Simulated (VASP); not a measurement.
# FeS2 (Pnnm) in VASP: relaxation of shape and atoms at fixed volume with PBE

Aim: the relaxation of shape and atoms at fixed volume of FeS2 with PBE.

Everything below comes from runs of VASP 6.6.1. Logs are shortened: lines on timing, memory, paths and dates and some standing lists are left out, and cuts for length are marked.

## (1) The cell of the first run

It takes space group Pnnm (No. 58, orthorhombic). The conventional cell has a = 4.376 Å, b = 5.338 Å, c = 3.345 Å, α = 90.00°, β = 90.00°, γ = 90.00°. Fe (site symmetry 2/m) has 6 S at 2.20 to 2.21 Å within 2.9 Å. S (site symmetry m) has 3 Fe at 2.20 to 2.21 Å and 2 S at 2.24 to 2.90 Å within 2.9 Å.

## (2) Relaxation of shape and atoms at fixed volume, PBE (13.02 Å³/atom)

INCAR reads:

```
PREC     = Accurate       # precision mode
ENCUT    = 600            # plane-wave cutoff, eV
EDIFF    = 1E-7           # SCF threshold, eV
ISMEAR   = 0              # smearing method
SIGMA    = 0.05           # smearing width, eV
LREAL    = False          # projectors in reciprocal space
LASPH    = True           # aspherical terms in the spheres
NELM     = 120            # most SCF steps
ALGO     = Normal         # electronic algorithm
ISIF     = 4              # what is computed and relaxed
LWAVE    = False          # write WAVECAR
LCHARG   = False          # write CHGCAR
GGA      = PE             # functional
IBRION   = 2              # ionic algorithm
NSW      = 60             # ionic steps
EDIFFG   = -0.01          # ionic threshold
GGA_COMPAT= False        
NELMIN   = 4
```

KPOINTS reads:

```
regular mesh
0
Gamma
  6 6 8
```

POSCAR reads:

```
FeS2
1.0
    4.3758761731      0.0000000000      0.0000000000
    0.0000000000      5.3384735899      0.0000000000
    0.0000000000      0.0000000000      3.3447381980
Fe S
2 4
Direct
    0.0000000000      0.0000000000      0.0000000000
    0.5000000000      0.5000000000      0.5000000000
    0.2057838344      0.3751646260      0.0000000000
    0.2942161656      0.8751646260      0.5000000000
    0.7942161656      0.6248353740      0.0000000000
    0.7057838344      0.1248353740      0.5000000000
```

Potentials or basis: VASP PAW PBE potentials, release 64 (Fe, S).

Run with:

```sh
cat potpaw_PBE.64/Fe/POTCAR potpaw_PBE.64/S/POTCAR > POTCAR
mpirun -np 1 vasp_std > vasp.out
```

OUTCAR:

```text
PREC = Accurate
   ENCUT = 600
   EDIFF = 1E-7
   ISMEAR = 0
   LREAL = False
   LASPH = True
   NELM = 120
   ISIF = 4
   GGA = PE
   IBRION = 2
   NSW = 60
   EDIFFG = -0.01
   NELMIN = 4

 ion  position               nearest neighbor table
   1  0.000  0.000  0.000-   3 2.20   5 2.20   4 2.21   6 2.21   4 2.21   6 2.21
   2  0.500  0.500  0.500-   4 2.20   6 2.20   5 2.21   3 2.21   3 2.21   5 2.21
   3  0.206  0.375  0.000-   1 2.20   2 2.21   2 2.21   5 2.24
   4  0.294  0.875  0.500-   2 2.20   1 2.21   1 2.21   6 2.24
   5  0.794  0.625  0.000-   1 2.20   2 2.21   2 2.21   3 2.24
   6  0.706  0.125  0.500-   2 2.20   1 2.21   1 2.21   4 2.24

  LATTYP: Found a simple orthorhombic cell.
 ALAT       =     3.3447381980
 B/A-ratio  =     1.3082866024
 C/A-ratio  =     1.5960811501

  Lattice vectors:

 A1 = (   0.0000000000,   0.0000000000,   3.3447381980)
 A2 = (   4.3758761731,   0.0000000000,   0.0000000000)
 A3 = (   0.0000000000,   5.3384735899,   0.0000000000)

Analysis of symmetry for initial positions (statically):
=====================================================================
 Subroutine PRICEL returns:
 Original cell was already a primitive cell.

 Routine SETGRP: Setting up the symmetry group for a
 simple orthorhombic supercell.

 Subroutine GETGRP returns: Found  8 space group operations
 (whereof  4 operations were pure point group operations)
 out of a pool of  8 trial point group operations.

The static configuration has the point symmetry C_2h.
 The point group associated with its full space group is D_2h.

Analysis of symmetry for dynamics (positions and initial velocities):
=====================================================================
 Subroutine PRICEL returns:
 Original cell was already a primitive cell.

 Routine SETGRP: Setting up the symmetry group for a
 simple orthorhombic supercell.

 Subroutine GETGRP returns: Found  8 space group operations
 (whereof  4 operations were pure point group operations)
 out of a pool of  8 trial point group operations.

The dynamic configuration has the point symmetry C_2h.
 The point group associated with its full space group is D_2h.

 Subroutine INISYM returns: Found  8 space group operations
 (whereof  4 operations are pure point group operations),
 and found     1 'primitive' translations

----------------------------------------------------------------------------------------

                                     Primitive cell

  volume of cell :      78.1348

  direct lattice vectors                    reciprocal lattice vectors
     4.375876173  0.000000000  0.000000000     0.228525662  0.000000000  0.000000000
     0.000000000  5.338473590  0.000000000     0.000000000  0.187319462  0.000000000
     0.000000000  0.000000000  3.344738198     0.000000000  0.000000000  0.298977062

  length of vectors
     4.375876173  5.338473590  3.344738198     0.228525662  0.187319462  0.298977062

  position of ions in fractional coordinates (direct lattice)
     0.000000000  0.000000000  0.000000000
     0.500000000  0.500000000  0.500000000
     0.205783834  0.375164626  0.000000000
     0.294216166  0.875164626  0.500000000
     0.794216166  0.624835374  0.000000000
     0.705783834  0.124835374  0.500000000

  ion indices of the primitive-cell ions
   primitive index   ion index
                 1           1
                 2           2
                 3           3
                 4           4
                 5           5
                 6           6

----------------------------------------------------------------------------------------

 KPOINTS: regular mesh

Automatic generation of k-mesh.
 Grid dimensions read from file:
 generate k-points for:    6    6    8

 Generating k-lattice:

  Cartesian coordinates                     Fractional coordinates (reciprocal lattice)
     0.038087610  0.000000000  0.000000000     0.166666667  0.000000000  0.000000000
     0.000000000  0.031219910  0.000000000     0.000000000  0.166666667  0.000000000
     0.000000000  0.000000000  0.037372133     0.000000000  0.000000000  0.125000000

  Length of vectors
     0.038087610  0.031219910  0.037372133

  Shift w.r.t. Gamma in fractional coordinates (k-lattice)
     0.000000000  0.000000000  0.000000000

 Subroutine IBZKPT returns following result:
 ===========================================

 Found     80 irreducible k-points:

 Following reciprocal coordinates:
            Coordinates               Weight
  0.000000  0.000000  0.000000      1.000000
  0.166667  0.000000  0.000000      2.000000
  0.333333  0.000000  0.000000      2.000000
  0.500000  0.000000  0.000000      1.000000
  0.000000  0.166667  0.000000      2.000000
  0.166667  0.166667  0.000000      4.000000
[... 16 lines left out ...]
  0.333333  0.166667  0.125000      8.000000
  0.500000  0.166667  0.125000      4.000000
 [... further k-points ...]
   k-points           NKPTS =     80   k-points in BZ     NKDIM =     80   number of bands    NBANDS=     24
   number of dos      NEDOS =    301   number of ions     NIONS =      6
   total plane-waves  NPLWV =  48384
   dimension x,y,z NGX =    36 NGY =   48 NGZ =   28
   dimension x,y,z NGXF=    72 NGYF=   96 NGZF=   56
   ions per type =               2   4
   NGX,Y,Z   is equivalent  to a cutoff of  13.68, 14.95, 13.92 a.u.
   NGXF,Y,Z  is equivalent  to a cutoff of  27.35, 29.90, 27.83 a.u.
 SYSTEM =  unknown system
   PREC   = accura    normal or accurate (medium, high low for compatibility)
   ISTART =      0    job   : 0-new  1-cont  2-samecut
   ICHARG =      2    charge: 1-file 2-atom 10-const
   ISPIN  =      1    spin polarized calculation?
   LNONCOLLINEAR =      F non collinear calculations
   LSORBIT =      F    spin-orbit coupling
   LASPH  =      T    aspherical Exc in radial PAW
   ENCUT  =  600.0 eV  44.10 Ry    6.64 a.u.   8.74 10.66  6.68*2*pi/ulx,y,z
   NELM   =    120;   NELMIN=  4; NELMDL= -5     # of ELM steps
   EDIFF  = 0.1E-06   stopping-criterion for ELM
   LREAL  =      F    real-space projection
   EDIFFG = -.1E-01   stopping-criterion for IOM
   NSW    =     60    number of steps for IOM
   IBRION =      2    ionic relax: 0-MD 1-quasi-New 2-CG
   NFREE  =      1    steps in history (QN), initial steepest desc. (CG)
   ISIF   =      4    stress and relaxation
   ISYM   =      2    0-nonsym 1-usesym 2-fastsym
   POTIM  = 0.5000    time-step for ionic-motion
   TEBEG  =    0.0;   TEEND  =   0.0 temperature during run
   PSTRESS=    0.0 pullay stress
   NELECT =      40.0000    total number of electrons
   NUPDOWN=      -1.0000    fix difference up-down
   EMIN   =  10.00;   EMAX   =-10.00  energy-range for DOS
   EFERMI =   0.00;   METHOD = LEGACY
   ISMEAR =     0;   SIGMA  =   0.05  broadening in eV -4-tet -1-fermi 0-gaus
   EFERMI_NEDOS =   21; number of points for ismear=-14 and -15
   IALGO  =     38    algorithm
   IMIX   =      4    mixing-type and parameters
     AMIX     =   0.40;   BMIX     =  1.00
     AMIX_MAG =   1.60;   BMIX_MAG =  1.00
  volume/ion in A,a.u.               =      13.02        87.88
  Fermi-wavevector in a.u.,A,eV,Ry     =   1.309624  2.474831 23.335569  1.715116
  Thomas-Fermi vector in A             =   2.440210
   LORBIT       =      0    0 simple, 1 ext, 2 COOP (PROOUT), +10 PAW based schemes
   GGA     = PE    functional components
   LHFCALC =     F    Hartree Fock is set to
   AEXX    =    0.0000 exact exchange contribution
   IVDW    =     0    specifies the selected vdW correction
   LEPSILON=     F    determine dielectric tensor
   LRPA    =     F    only Hartree local field effects (RPA)
 conjugate gradient relaxation of ions
 non-spin polarized calculation
 Gauss-broadening in eV      SIGMA  =   0.05
  energy-cutoff  :      600.00
  volume of cell :       78.13
 maximum number of plane-waves:      2634
 NGX is ok and might be reduce to    36

--------------------------------------- Ionic step        1  -------------------------------------------

 number of electron      39.9999989 magnetization

 Free energy of the ion-electron system (eV)
  ---------------------------------------------------
  ext. energy  EPLUGINS =         0.00000000
  ---------------------------------------------------
  free energy    TOTEN  =       -36.03628501 eV

  energy without entropy =      -36.03628501  energy(sigma->0) =      -36.03628501

------------------------ aborting loop because EDIFF is reached ----------------------------------------

  FORCE on cell =-STRESS in cart. coord.  units (eV):
  Direction    XX          YY          ZZ          XY          YZ          ZX
  --------------------------------------------------------------------------------------
  -------------------------------------------------------------------------------------
  Total        3.2111766      3.4698650      3.4809850      0.0000000      0.0000000      0.0000000
  in kB       65.8461701     71.1506554     71.3786754      0.0000000      0.0000000      0.0000000
  external PRESSURE =      69.4585003 kB  Pullay stress =       0.0000000 kB
[... 105 lines left out ...]
  energy  without entropy=      -36.0379784457  energy(sigma->0) =      -36.03797845

--------------------------------------- Ionic step        4  -------------------------------------------

 number of electron      39.9999986 magnetization

 Free energy of the ion-electron system (eV)
  ---------------------------------------------------
  ext. energy  EPLUGINS =         0.00000000
  ---------------------------------------------------
  free energy    TOTEN  =       -36.03808536 eV

  energy without entropy =      -36.03808536  energy(sigma->0) =      -36.03808536

 E-fermi :   8.5309     XC(G=0): -11.9263

 val. band max:        8.2665181337   @ k =   0.1667   0.0000   0.2500
 cond. band min:       9.2617430671   @ k =   0.0000   0.5000   0.5000
 fundamental gap:      0.9952249334
 Fermi energy:         8.5308867990

 k-point     1 :       0.0000    0.0000    0.0000
  band No.  band energies     occupation
      1      -8.7911      2.00000
      2      -6.2933      2.00000
      3      -4.3562      2.00000
      4      -3.5229      2.00000
      5       0.3979      2.00000
      6       2.0071      2.00000
[... 637 lines left out ...]
     23      10.5974      0.00000
     24      10.5974      0.00000

 [... further k-points ...]

------------------------ aborting loop because EDIFF is reached ----------------------------------------

  FORCE on cell =-STRESS in cart. coord.  units (eV):
  Direction    XX          YY          ZZ          XY          YZ          ZX
  --------------------------------------------------------------------------------------
  -------------------------------------------------------------------------------------
  Total        3.3624268      3.3155467      3.3168014      0.0000000      0.0000000      0.0000000
  in kB       68.9476018     67.9863118     68.0120390      0.0000000      0.0000000      0.0000000
  external PRESSURE =      68.3153175 kB  Pullay stress =       0.0000000 kB
[... 21 lines left out ...]
  FREE ENERGIE OF THE ION-ELECTRON SYSTEM (eV)
  ---------------------------------------------------
  free  energy   TOTEN  =       -36.0380853595 eV

  energy  without entropy=      -36.0380853595  energy(sigma->0) =      -36.03808536

 reached required accuracy - stopping structural energy minimisation
```

It took 12 min on 1 thread of Oxide Virtual Turin-like, shared host; peak memory 0.28 GiB.

Results:

```
Free energy               : -36.0381 eV
Energy gained by relaxing : 0.3 meV/atom
Ionic steps               : 4
Pressure after relaxing   : 6.8 GPa
Band gap on the k mesh    : 1.00 eV (least direct gap 1.30 eV)
```

Forces in eV/Å, atoms in the order of the input:
```
Fe   0.000  0.000  0.000
Fe   0.000  0.000  0.000
S   -0.002  0.001  0.000
S    0.002  0.001  0.000
S    0.002 -0.001  0.000
S   -0.002 -0.001  0.000
```

Step by step:
```tsv
step	energy change (eV)	largest force (eV/Å)	pressure (GPa)	volume (Å³)
1	0.0000	0.1056	6.95	78.13
2	-0.0016	0.0353	6.86	78.13
3	-0.0017	0.0161	6.83	78.13
4	-0.0018	0.0025	6.83	78.13
```

Final structure:
```
CELL_PARAMETERS angstrom
4.37038 0.00000 0.00000
0.00000 5.34320 0.00000
0.00000 0.00000 3.34598
ATOMIC_POSITIONS crystal
Fe 0.00000 0.00000 0.00000
Fe 0.50000 0.50000 0.50000
S 0.20421 0.37581 0.00000
S 0.29579 0.87581 0.50000
S 0.79579 0.62419 0.00000
S 0.70421 0.12419 0.50000
```

Levels at points of the mesh, in eV from the valence-band top:
```tsv
k point	band 17	band 18	band 19	band 20	band 21	band 22	band 23	band 24
(0.00, 0.00, 0.00)	-1.00	-0.81	-0.79	-0.49	1.22	1.55	2.93	3.27
(0.50, 0.00, 0.00)	-0.69	-0.69	-0.09	-0.09	1.93	1.93	2.01	2.01
(0.00, 0.50, 0.00)	-0.85	-0.85	-0.34	-0.34	1.21	1.21	2.60	2.60
(0.50, 0.50, 0.00)	-1.18	-1.18	-0.96	-0.96	1.53	1.53	2.11	2.11
(0.00, 0.00, 0.50)	-0.95	-0.95	-0.44	-0.44	1.64	1.64	1.83	1.83
(0.50, 0.00, 0.50)	-0.80	-0.80	-0.36	-0.36	1.63	1.63	2.09	2.09
(0.00, 0.50, 0.50)	-1.52	-1.52	-0.41	-0.41	1.00	1.00	2.34	2.34
(0.50, 0.50, 0.50)	-0.64	-0.64	-0.39	-0.39	1.73	1.73	2.25	2.25
```
